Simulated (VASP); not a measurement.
# Au (Pm-3m) in VASP: single point with PBE

Aim: the single point of Au with PBE.

Everything below comes from runs of VASP 6.6.1. Logs are shortened: lines on timing, memory, paths and dates and some standing lists are left out, and cuts for length are marked.

### 1 The cell of the first run

The structure is cubic, space group Pm-3m (No. 221). Conventional cell: a = 2.748 Å, b = 2.748 Å, c = 2.748 Å, α = 90.00°, β = 90.00°, γ = 90.00°. Within 3.6 Å of Au (site symmetry m-3m) lie 6 Au at 2.75 Å.

This isn't the form of Au at room conditions, which is fcc.

### 2 Single point, PBE

Contents of INCAR:

```
SYSTEM = Au
ALGO = Normal
EDIFF = 1E-6
ENCUT = 500
GGA = PE
GGA_COMPAT = .FALSE.
ISIF = 2
ISMEAR = 0
LASPH = .TRUE.
LCHARG = .FALSE.
LREAL = .FALSE.
LWAVE = .FALSE.
NBANDS = 12
NELM = 120
PREC = Accurate
SIGMA = 0.1
```

Contents of KPOINTS:

```
Automatic mesh
0
Gamma
  20 20 20
  0.5 0.5 0.5
```

Contents of POSCAR:

```
Au
1.0
    2.7483677245      0.0000000000      0.0000000000
    0.0000000000      2.7483677245      0.0000000000
    0.0000000000      0.0000000000      2.7483677245
Au
1
Direct
    0.0000000000      0.0000000000      0.0000000000
```

Potentials or basis: VASP PAW PBE potentials, release 64 (Au).

On the command line:

```
> cat potpaw_PBE.64/Au/POTCAR > POTCAR
> mpirun -np 1 vasp_std > vasp.out
```

OUTCAR:

```text
SYSTEM = Au
   EDIFF = 1E-6
   ENCUT = 500
   GGA = PE
   ISIF = 2
   ISMEAR = 0
   LASPH = .TRUE.
   LREAL = .FALSE.
   NELM = 120
   PREC = Accurate

 ion  position               nearest neighbor table
   1  0.000  0.000  0.000-

  LATTYP: Found a simple cubic cell.
 ALAT       =     2.7483677245

  Lattice vectors:

 A1 = (   2.7483677245,   0.0000000000,   0.0000000000)
 A2 = (   0.0000000000,   2.7483677245,   0.0000000000)
 A3 = (   0.0000000000,   0.0000000000,   2.7483677245)

Analysis of symmetry for initial positions (statically):
=====================================================================
 Subroutine PRICEL returns:
 Original cell was already a primitive cell.

 Routine SETGRP: Setting up the symmetry group for a
 simple cubic supercell.

 Subroutine GETGRP returns: Found 48 space group operations
 (whereof 48 operations were pure point group operations)
 out of a pool of 48 trial point group operations.

The static configuration has the point symmetry O_h .

Analysis of symmetry for dynamics (positions and initial velocities):
=====================================================================
 Subroutine PRICEL returns:
 Original cell was already a primitive cell.

 Routine SETGRP: Setting up the symmetry group for a
 simple cubic supercell.

 Subroutine GETGRP returns: Found 48 space group operations
 (whereof 48 operations were pure point group operations)
 out of a pool of 48 trial point group operations.

The dynamic configuration has the point symmetry O_h .

 Subroutine INISYM returns: Found 48 space group operations
 (whereof 48 operations are pure point group operations),
 and found     1 'primitive' translations

----------------------------------------------------------------------------------------

                                     Primitive cell

  volume of cell :      20.7599

  direct lattice vectors                    reciprocal lattice vectors
     2.748367724  0.000000000  0.000000000     0.363852330  0.000000000  0.000000000
     0.000000000  2.748367724  0.000000000     0.000000000  0.363852330  0.000000000
     0.000000000  0.000000000  2.748367724     0.000000000  0.000000000  0.363852330

  length of vectors
     2.748367724  2.748367724  2.748367724     0.363852330  0.363852330  0.363852330

[... 83 lines left out ...]
   NFREE  =      0    steps in history (QN), initial steepest desc. (CG)
   ISIF   =      2    stress and relaxation
   ISYM   =      2    0-nonsym 1-usesym 2-fastsym
   POTIM  = 0.5000    time-step for ionic-motion
   TEBEG  =    0.0;   TEEND  =   0.0 temperature during run
   PSTRESS=    0.0 pullay stress
   NELECT =      11.0000    total number of electrons
   NUPDOWN=      -1.0000    fix difference up-down
   EMIN   =  10.00;   EMAX   =-10.00  energy-range for DOS
   EFERMI =   0.00;   METHOD = LEGACY
   ISMEAR =     0;   SIGMA  =   0.10  broadening in eV -4-tet -1-fermi 0-gaus
   EFERMI_NEDOS =   21; number of points for ismear=-14 and -15
   IALGO  =     38    algorithm
   IMIX   =      4    mixing-type and parameters
     AMIX     =   0.40;   BMIX     =  1.00
     AMIX_MAG =   1.60;   BMIX_MAG =  1.00
  volume/ion in A,a.u.               =      20.76       140.09
  Fermi-wavevector in a.u.,A,eV,Ry     =   1.324741  2.503397 23.877381  1.754938
  Thomas-Fermi vector in A             =   2.454253
   LORBIT       =      0    0 simple, 1 ext, 2 COOP (PROOUT), +10 PAW based schemes
   GGA     = PE    functional components
   LHFCALC =     F    Hartree Fock is set to
   AEXX    =    0.0000 exact exchange contribution
   IVDW    =     0    specifies the selected vdW correction
   LEPSILON=     F    determine dielectric tensor
   LRPA    =     F    only Hartree local field effects (RPA)
 non-spin polarized calculation
 Gauss-broadening in eV      SIGMA  =   0.10
  energy-cutoff  :      500.00
  volume of cell :       20.76
 maximum number of plane-waves:       543
 NGX is ok and might be reduce to    20

 number of electron      10.9999996 magnetization

 Free energy of the ion-electron system (eV)
  ---------------------------------------------------
  ext. energy  EPLUGINS =         0.00000000
  ---------------------------------------------------
  free energy    TOTEN  =        -3.02371073 eV

  energy without entropy =       -3.02278529  energy(sigma->0) =       -3.02324801

 E-fermi :   6.2183     XC(G=0): -11.4246

 val. band max:        6.1148674429   @ k =   0.3750   0.2750   0.1750
 cond. band min:       6.2726478260   @ k =   0.3750   0.3250   0.1250
 fundamental gap:      0.1577803830
 Fermi energy:         6.2183060619

 k-point     1 :       0.0250    0.0250    0.0250
  band No.  band energies     occupation
      1      -1.4281      2.00000
      2       0.6924      2.00000
      3       0.6924      2.00000
      4       4.8078      2.00000
      5       4.8125      2.00000
      6       4.8125      2.00000
      7      19.9364      0.00000
      8      20.0536      0.00000
      9      20.0536      0.00000
     10      25.2172      0.00000
     11      27.3724      0.00000
     12      27.3724      0.00000
[... 331 lines left out ...]
 k-point    24 :       0.3250    0.1250    0.0250
  band No.  band energies     occupation
      1       0.4638      2.00000
      2       1.2460      2.00000
      3       2.7981      2.00000
      4       3.7520      2.00000
      5       3.9741      2.00000
      6       4.6998      2.00000
      7      12.3250      0.00000
      8      20.3686      0.00000
      9      23.5346      0.00000
     10      24.4198      0.00000
     11      26.8369      0.00000
     12      30.9365      0.00000

 [... further k-points ...]

------------------------ aborting loop because EDIFF is reached ----------------------------------------

  FORCE on cell =-STRESS in cart. coord.  units (eV):
  Direction    XX          YY          ZZ          XY          YZ          ZX
  --------------------------------------------------------------------------------------
  -------------------------------------------------------------------------------------
  Total       -0.0251366     -0.0251366     -0.0251366      0.0000000      0.0000000      0.0000000
  in kB       -1.9399609     -1.9399609     -1.9399609      0.0000000      0.0000000      0.0000000
  external PRESSURE =      -1.9399609 kB  Pullay stress =       0.0000000 kB

 VOLUME and BASIS-vectors are now :
 -----------------------------------------------------------------------------
  energy-cutoff  :      500.00
  volume of cell :       20.76
      direct lattice vectors                 reciprocal lattice vectors
     2.748367724  0.000000000  0.000000000     0.363852330  0.000000000  0.000000000
     0.000000000  2.748367724  0.000000000     0.000000000  0.363852330  0.000000000
     0.000000000  0.000000000  2.748367724     0.000000000  0.000000000  0.363852330

 POSITION                                       TOTAL-FORCE (eV/Angst)
 -----------------------------------------------------------------------------------
      0.00000      0.00000      0.00000         0.000000      0.000000      0.000000
 -----------------------------------------------------------------------------------
    total drift:                               -0.000000      0.000000      0.000000

  FREE ENERGIE OF THE ION-ELECTRON SYSTEM (eV)
  ---------------------------------------------------
  free  energy   TOTEN  =        -3.0237107298 eV

  energy  without entropy=       -3.0227852912  energy(sigma->0) =       -3.02324801
```

It took 25 s on 1 thread of Intel Xeon (Emerald Rapids), shared host; peak memory 0.16 GiB.

Results:

```yaml
Free_energy: -3.0237 eV
Pressure: -0.2 GPa
Band_gap_on_the_k_mesh: zero (an odd number of electrons rules out a gap without spin polarisation)
```

Levels at points of the mesh, in eV from the Fermi level:
| k point | band 3 | band 4 | band 5 | band 6 | band 7 | band 8 | band 9 | band 10 |
| --- | --- | --- | --- | --- | --- | --- | --- | --- |
| (0.03, 0.03, 0.03) | -5.53 | -1.41 | -1.41 | -1.41 | 13.72 | 13.84 | 13.84 | 19.00 |

Caveat: spin-orbit coupling is left out, which moves the levels of the heavy elements.

The gap in the log of VASP goes by the Fermi energy; the results here count the filled bands.